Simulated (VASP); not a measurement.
Tl3Ge2H: relaxation of cell and atoms with PBE

Crystal: Tl3Ge2H.

```xyz
6
Lattice="6.5176 0.0000 0.0000 -3.2588 5.6444 0.0000 0.0000 0.0000 4.6504" Properties=species:S:1:pos:R:3 pbc="T T T"
Tl   -1.5348    4.6491    2.3252
Tl    0.0000    1.9908    2.3252
Tl    1.5348    4.6491    2.3252
Ge    0.0000    3.7630    0.0000
Ge    3.2588    1.8815    0.0000
H     3.2588    1.8815    2.3252
```

The cell was generated, and may not be a known phase.

```json
{"Program": "VASP 6.6.1", "Task": "relaxation of cell and atoms", "Functional": "PBE", "Potentials or basis": "VASP PAW PBE potentials, release 64 (Tl_d, Ge_d, H)", "Cutoff": "600 eV", "k mesh": "3 × 3 × 4", "Occupations": "gaussian, width 0.1 eV", "Spin": "no spin polarisation", "Dipole correction": "no", "Further INCAR settings": "ALGO = Normal; EDIFF = 1e-06; IBRION = 2; EDIFFG = -0.04; NSW = 90; ISIF = 3"}
```

```yaml
Relaxed_volume: 26.64 Å³/atom
Relaxed_cell: a = 6.448 Å, b = 6.448 Å, c = 4.439 Å, α = 90.00°, β = 90.00°, γ = 120.00°
Space_group_after_relaxing_to_0.1_Å: P-6m2 (No. 187)
Energy_gained_by_relaxing: 82.7 meV/atom
Ionic_steps: 7
Pressure_after_relaxing: 0.0 GPa
Largest_force_after_relaxing: 0.005 eV/Å
Band_gap_on_the_k_mesh: zero (bands 34 and 35 overlap by 0.54 eV)
```

Forces in eV/Å, atoms in the order of the input:
```
Tl   0.004 -0.002  0.000
Tl   0.000  0.005  0.000
Tl  -0.004 -0.002  0.000
Ge   0.000  0.000  0.000
Ge   0.000  0.000  0.000
H    0.000  0.000  0.000
```

Stress tensor (GPa, compression positive):
```
 0.07  0.00  0.00
 0.00  0.07  0.00
 0.00  0.00 -0.08
```

Step by step:
| step | energy change (eV) | largest force (eV/Å) | pressure (GPa) | volume (Å³) |
| --- | --- | --- | --- | --- |
| 1 | 0.0000 | 1.7846 | 0.16 | 171.08 |
| 2 | -0.3306 | 0.7841 | -1.08 | 171.76 |
| 3 | -0.4188 | 0.0209 | -1.75 | 172.39 |
| 4 | -0.4873 | 0.1035 | -0.59 | 163.41 |
| 5 | -0.4930 | 0.1364 | -0.18 | 160.60 |
| 6 | -0.4931 | 0.1444 | -0.09 | 160.06 |
| 7 | -0.4965 | 0.0045 | 0.02 | 159.82 |

Final structure:
```
CELL_PARAMETERS angstrom
6.44788 0.00000 0.00000
-3.22394 5.58403 0.00000
0.00000 0.00000 4.43880
ATOMIC_POSITIONS crystal
Tl 0.16006 0.83994 0.50000
Tl 0.16006 0.32013 0.50000
Tl 0.67987 0.83994 0.50000
Ge 0.33333 0.66667 0.00000
Ge 0.66667 0.33333 0.00000
H 0.66667 0.33333 0.50000
```

Levels at points of the mesh, in eV from the Fermi level:
```tsv
k point	band 30	band 31	band 32	band 33	band 34	band 35	band 36	band 37	band 38	band 39
(0.00, 0.00, 0.00)	-5.20	-2.50	-2.50	-1.71	-1.04	0.10	0.90	2.30	2.30	3.16
(0.00, 0.00, 0.50)	-4.25	-3.87	-3.24	-1.79	-1.79	-0.42	-0.42	-0.04	-0.04	0.78
```

It took 6.8 min on 1 thread of Intel Xeon 8481C, on a shared host, peak memory 0.4 GiB.

Caveat: the k points lie up to 0.38 Å⁻¹ apart in the final cell, too coarse for converged energies and pressures of a metal; spin-orbit coupling is left out, which moves the levels of the heavy elements.
